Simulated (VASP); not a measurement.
AlMo3H: relaxation of cell and atoms with PBE

The system is AlMo3H.

```
Al H Mo
1.0
     4.56886    0.00000    0.00000
     0.00000    4.56886    0.00000
     0.00000    0.00000    4.56886
Al H Mo
1 1 3
Direct
  0.50000 0.50000 0.50000
  0.00000 0.00000 0.00000
  0.00000 0.50000 0.50000
  0.50000 0.00000 0.50000
  0.50000 0.50000 0.00000
```

The cell was generated, and may not be a known phase.

```
Program                : VASP 6.6.1
Task                   : relaxation of cell and atoms
Functional             : PBE
Potentials or basis    : VASP PAW PBE potentials, release 64 (Al, H, Mo_sv)
Cutoff                 : 600 eV
k mesh                 : 8 × 8 × 8
Occupations            : gaussian, width 0.1 eV
Spin                   : no spin polarisation
Dipole correction      : no
Further INCAR settings : ALGO = Normal; EDIFF = 1e-07; IBRION = 2; EDIFFG = -0.01; NSW = 100; ISIF = 3
```

```json
{
 "Relaxed volume": "19.11 Å³/atom",
 "Relaxed cell": "a = 4.572 Å, b = 4.572 Å, c = 4.572 Å, α = 90.00°, β = 90.00°, γ = 90.00°",
 "Space group after relaxing (to 0.1 Å)": "Pm-3m (No. 221)",
 "Energy gained by relaxing": "0.0 meV/atom",
 "Ionic steps": "2",
 "Pressure after relaxing": "-0.1 GPa",
 "Band gap on the k mesh": "zero (bands 23 and 24 overlap by 1.02 eV)"
}
```

Final structure:
```xyz
5
Lattice="4.5715 0.0000 0.0000 0.0000 4.5715 0.0000 0.0000 0.0000 4.5715" Properties=species:S:1:pos:R:3 pbc="T T T"
Al    2.2858    2.2858    2.2858
H     0.0000    0.0000    0.0000
Mo    0.0000    2.2858    2.2858
Mo    2.2858    0.0000    2.2858
Mo    2.2858    2.2858    0.0000
```

Levels at points of the mesh, in eV from the Fermi level:
```csv
k point,band 20,band 21,band 22,band 23,band 24,band 25,band 26,band 27
"(0.00, 0.00, 0.00)",0.16,0.16,0.65,0.65,0.65,1.04,1.04,1.04
"(0.50, 0.00, 0.00)",-1.55,-1.55,-0.61,0.04,0.20,0.26,0.64,0.64
"(0.50, 0.50, 0.00)",-0.93,-0.93,-0.87,-0.37,-0.37,0.33,0.57,0.63
"(0.50, 0.50, 0.50)",-0.70,-0.18,-0.18,-0.18,1.00,1.13,1.13,1.24
```

It took 70 s on 1 thread of Intel(R) Xeon(R) 6975P-C (Granite Rapids), with other jobs on the host, peak memory 0.3 GiB.
